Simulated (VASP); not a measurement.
Here is a VASP 6.6.1 calculation.

File INCAR:

```
ALGO = Normal ; EDIFF = 1E-6
ENCUT = 520 ; GGA = PE
ISIF = 2 ; ISMEAR = 0
LASPH = True ; LCHARG = False
LREAL = False ; LWAVE = False
NBANDS = 18 ; NELM = 60
PREC = Accurate ; SIGMA = 0.1
```

File KPOINTS:

```
k-points
0
Gamma
  10 10 4
```

Contents of POSCAR:

```
CoSbH4
1.0
    2.4906081821     -2.4836171041      0.0000000000
    2.4906081821      2.4836171041      0.0000000000
    0.0000000000      0.0000000000      8.8491943565
Co Sb H
1 1 4
Direct
    0.0000000000      0.0000000000      0.0000000000
    0.5000000000      0.5000000000      0.0000000000
    0.3248533725      0.8248537760      0.5000000000
    0.6751466275      0.1751462240      0.5000000000
    0.1751462240      0.6751466275      0.5000000000
    0.8248537760      0.3248533725      0.5000000000
```

Potentials or basis: VASP PAW PBE potentials, release 64 (Co, Sb, H).

Run with:

```console
$ cat potpaw_PBE.64/Co/POTCAR potpaw_PBE.64/Sb/POTCAR potpaw_PBE.64/H/POTCAR > POTCAR
$ mpirun -np 1 vasp_std > vasp.out
```

**Question.** Estimate the band gap on the k mesh.

**Answer.** Zero (bands 9 and 10 overlap by 0.39 eV).

**Question.** Predict the pressure.

**Answer.** -0.2 GPa.

**Question.** Predict the largest force.

**Answer.** 0.012 eV/Å.

Forces in eV/Å, atoms in the order of the input:
```
Co   0.000  0.000  0.000
Sb   0.000  0.000  0.000
H   -0.012  0.000  0.000
H    0.012  0.000  0.000
H    0.012  0.000  0.000
H   -0.012  0.000  0.000
```

Caveat: spin-orbit coupling is left out, which moves the levels of the heavy elements; the run has no spin polarisation. Spin polarisation is off, so any magnetic state and its effect on volume and gap are missing.

Time and hardware: the PBE single point behind this (6 atoms in its input) took 3.7 min of wall time on one MPI rank of Intel Xeon 8259CL. The host was shared with other jobs, which can slow a run.
